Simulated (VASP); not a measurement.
Write the native input for VASP 6.6.1 that does the following.

```yaml
Task: single point
Functional: PBE
Dispersion: D3(BJ)
Potentials_or_basis: VASP PAW PBE potentials, release 64 (In_d, As)
Cutoff: 400 eV
k_mesh: 9 × 9 × 1
Occupations: gaussian, width 0.01 eV
Spin: no spin polarisation
Dipole_correction: yes
Further_INCAR_settings: ALGO = Normal; EDIFF = 1e-06; NBANDS = 16; NELMDL = -8
```

The structure of InAs lies in POSCAR:

```
InAs
1.0
    4.3970000000      0.0000000000      0.0000000000
   -2.1985000000      3.8079137004      0.0000000000
    0.0000000000      0.0000000000     28.0000000000
In As
1 1
Direct
    0.3333333333      0.6666666667      0.5051250000
    0.6666666667      0.3333333333      0.4948750000
```

These files were run (other wordings do the same):

INCAR

```
SYSTEM = InAs
PREC = Accurate
ENCUT = 400
EDIFF = 1E-6
ISMEAR = 0
SIGMA = 0.01
LREAL = .False.
LASPH = .True.
NELM = 120
ALGO = Normal
ISIF = 2
LWAVE = .False.
LCHARG = .True.
LDIPOL = .True.
IDIPOL = 3
DIPOL = 0.5 0.5 0.500
GGA = PE
IVDW = 12
LELF = .True.
LVHAR = .True.
LVACPOTAV = .True.
NBANDS = 16
GGA_COMPAT = .False.
NELMDL = -8
```

KPOINTS

```
Automatic mesh
0
Gamma
  9 9 1
  0 0 0
```

Potentials or basis: VASP PAW PBE potentials, release 64 (In_d, As).

Command:

```bash
$ cat potpaw_PBE.64/In_d/POTCAR potpaw_PBE.64/As/POTCAR > POTCAR
$ mpirun -np 1 vasp_std > vasp.out
```

It gave:

```yaml
Largest_force: 0.298 eV/Å
Band_gap_on_the_k_mesh: zero (bands 9 and 10 overlap by 0.19 eV)
Dispersion_energy_per_atom: -0.130 eV
```

Caveat: spin-orbit coupling is left out, which moves the levels of the heavy elements.

Wall time 80 s on 1 thread of Intel(R) Xeon(R) 6975P-C (Granite Rapids), on a shared host, peak memory 0.46 GiB.
